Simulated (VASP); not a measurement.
Input of a VASP 6.6.1 run:

The input INCAR:

```
PREC = Accurate
ENCUT = 520
EDIFF = 1E-6
ISMEAR = 0
SIGMA = 0.05
LREAL = False
LASPH = True
NELM = 150
ALGO = Normal
ISIF = 2
LWAVE = False
LCHARG = False
ISPIN = 2
MAGMOM = 0.5 0
LORBIT = 11
LMAXMIX = 6
LDAU = True
LDAUTYPE = 2
LDAUL = 3 -1
LDAUU = 3 0
LDAUJ = 0 0
LDAUPRINT = 1
GGA = PE
NBANDS = 18
```

The input KPOINTS:

```
regular mesh
0
Gamma
  5 5 5
```

Contents of POSCAR:

```
PaH
1.0
    0.0000000000      2.4918142551      2.4918142551
    2.4918142551      0.0000000000      2.4918142551
    2.4918142551      2.4918142551      0.0000000000
Pa H
1 1
Direct
    0.5000000000      0.5000000000      0.5000000000
    0.0000000000      0.0000000000      0.0000000000
```

Potentials or basis: VASP PAW PBE potentials, release 64 (Pa, H).

Command:

```console
$ cat potpaw_PBE.64/Pa/POTCAR potpaw_PBE.64/H/POTCAR > POTCAR
$ mpirun -np 1 vasp_std > vasp.out
```

Problem. Estimate the net moment.

Solution. 0.00 μB per cell.

Problem. What does it give for the pressure?

Solution. -0.8 GPa.

Problem. What does it give for the band gap on the k mesh?

Solution. Zero (filled and empty bands overlap).

Eigenvalues of the final occupation matrices:
```csv
site,spin,trace,eigenvalues
site 1 f,1,0.49,0.02 0.02 0.02 0.08 0.08 0.08 0.19
site 1 f,2,0.49,0.02 0.02 0.02 0.08 0.08 0.08 0.19
```

Caveat: the k points lie up to 0.44 Å⁻¹ apart, too coarse for converged energies and pressures of a metal; spin-orbit coupling is left out, which moves the levels of the heavy elements; the U is typed as a test and isn't derived for this compound.

Time and hardware: the PBE+U single point behind this (2 atoms in its input) needed 26 s (wall time) on one MPI rank of Intel Xeon Platinum 8559C (Emerald Rapids). The host was shared with other jobs, which can slow a run.
